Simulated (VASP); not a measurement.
Write the native input for VASP 6.6.1 that does the following.

```yaml
Task: single point
Functional: PBE
Potentials_or_basis: VASP PAW PBE potentials, release 64 (Mg, O)
Cutoff: 520 eV
k_mesh: 3 × 3 × 6
Occupations: gaussian, width 0.1 eV
Spin: collinear spin, ferromagnetic start
Starting_moments: "[0.0, 0.0, 0.0, 0.0, 0.0, 0.0, 1.0, 1.0] μB"
Dipole_correction: no
Further_INCAR_settings: ALGO = Normal; EDIFF = 1e-06; NBANDS = 26
```

The structure of Mg3O lies in POSCAR:

```
Mg3O
1.0
    7.9087524766      0.0000000000      0.0000000000
   -3.9543762383      6.8491805570      0.0000000000
    0.0000000000      0.0000000000      2.8397140659
Mg O
6 2
Direct
    0.2112255554      0.4224511109      0.2500000000
    0.2112255554      0.7887744446      0.2500000000
    0.5775488891      0.7887744446      0.2500000000
    0.7887744446      0.5775488891      0.7500000000
    0.7887744446      0.2112255554      0.7500000000
    0.4224511109      0.2112255554      0.7500000000
    0.3333333333      0.6666666667      0.7500000000
    0.6666666667      0.3333333333      0.2500000000
```

The cell was generated, and may not be a known phase.

One way to write it, as run:

INCAR

```
PREC = Accurate
ENCUT = 520
EDIFF = 1E-6
ISMEAR = 0
SIGMA = 0.1
LREAL = F
LASPH = T
NELM = 150
ALGO = Normal
ISIF = 2
LWAVE = F
LCHARG = F
ISPIN = 2
MAGMOM = 0 0 0 0 0 0 1 1
LORBIT = 11
GGA = PE
NBANDS = 26
```

KPOINTS

```
Automatic mesh
0
Gamma
  3 3 6
```

Potentials or basis: VASP PAW PBE potentials, release 64 (Mg, O).

Launch:

```sh
$ cat potpaw_PBE.64/Mg/POTCAR potpaw_PBE.64/O/POTCAR > POTCAR
$ mpirun -np 1 vasp_std > vasp.out
```

It gave:

* Pressure: -0.2 GPa
* Largest force: 0.015 eV/Å
* Band gap on the k mesh: zero (filled and empty bands overlap)
* Net moment: 0.00 μB per cell
* Valence electrons inside the program's atomic spheres: Mg 0.35; O 5.02

Caveat: the k points lie up to 0.37 Å⁻¹ apart, too coarse for converged energies and pressures of a metal.

Wall time 51 s on 1 thread of Intel(R) Xeon(R) 6975P-C (Granite Rapids) (shared host), peak memory 0.37 GiB.
